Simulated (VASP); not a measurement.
The system is TaH4.

```
CELL_PARAMETERS angstrom
4.30692 0.00000 0.00000
0.00000 4.30692 0.00000
0.00000 0.00000 5.77952
ATOMIC_POSITIONS crystal
Ta 0.00000 0.00000 0.00000
Ta 0.50000 0.50000 0.50000
H 0.10811 0.10811 0.34294
H 0.89189 0.89189 0.34294
H 0.39189 0.60811 0.84294
H 0.60811 0.39189 0.84294
H 0.39189 0.60811 0.15706
H 0.60811 0.39189 0.15706
H 0.10811 0.10811 0.65706
H 0.89189 0.89189 0.65706
```

The cell was generated, and may not be a known phase.

- Program: VASP 6.6.1
- Task: relaxation of cell and atoms
- Functional: PBE
- Potentials or basis: VASP PAW PBE potentials, release 64 (Ta_pv, H)
- Cutoff: 500 eV
- k mesh: 3 × 3 × 2
- Occupations: gaussian, width 0.15 eV
- Spin: no spin polarisation

At the start: pressure -24.7 GPa; volume 10.72 Å³/atom.

Problem. Where does the relaxation end?

Solution. Over 14 steps the energy falls by 638.8 meV/atom and the volume is 6.69 Å³/atom (-37.6 %); space group P4_2/mnm (No. 136, to 0.1 Å) before and after.

Step by step:
```csv
step,energy change (eV),largest force (eV/Å),pressure (GPa),volume (Å³)
1,0.0000,0.6323,-24.67,107.21
2,-3.2464,0.8297,-14.58,83.52
3,-3.5107,1.3774,-7.07,77.48
4,-5.1785,1.1474,-2.79,66.55
5,-5.6666,0.8076,8.20,59.25
6,-5.9401,0.4910,-1.09,62.12
7,-5.9474,0.4844,-2.50,62.68
8,-6.1159,0.3215,-0.80,62.86
9,-6.2561,0.2307,2.07,63.08
10,-6.2010,0.3710,9.56,63.44
11,-6.2996,0.1812,4.87,63.24
12,-6.3715,0.1465,-0.91,66.73
13,-6.3721,0.1445,-1.41,67.09
14,-6.3878,0.0493,-0.31,66.92
```

Final structure:
```xyz
10
Lattice="3.6588 0.0000 0.0000 0.0000 3.6588 0.0000 0.0000 0.0000 4.9989" Properties=species:S:1:pos:R:3 pbc="T T T"
Ta    0.0000    0.0000    0.0000
Ta    1.8294    1.8294    2.4995
H     0.6389    0.6389    1.6411
H     3.0199    3.0199    1.6411
H     1.1905    2.4682    4.1405
H     2.4682    1.1905    4.1405
H     1.1905    2.4682    0.8584
H     2.4682    1.1905    0.8584
H     0.6389    0.6389    3.3578
H     3.0199    3.0199    3.3578
```

Caveat: the k points lie up to 0.63 Å⁻¹ apart in the final cell, too coarse for converged energies and pressures of a metal; the volume moved by over 15 % at a fixed basis, so the end points are rough; the relaxation stopped at a loose force limit of 0.08 eV/Å, so its end isn't a converged minimum.

Time and hardware: the PBE cell relaxation behind this (10 atoms in its input) took 8.3 min of wall time on one MPI rank of Intel Xeon 8481C. Command: `mpirun -np 1 vasp_std > vasp.out`. The host was shared, so the time is rough.
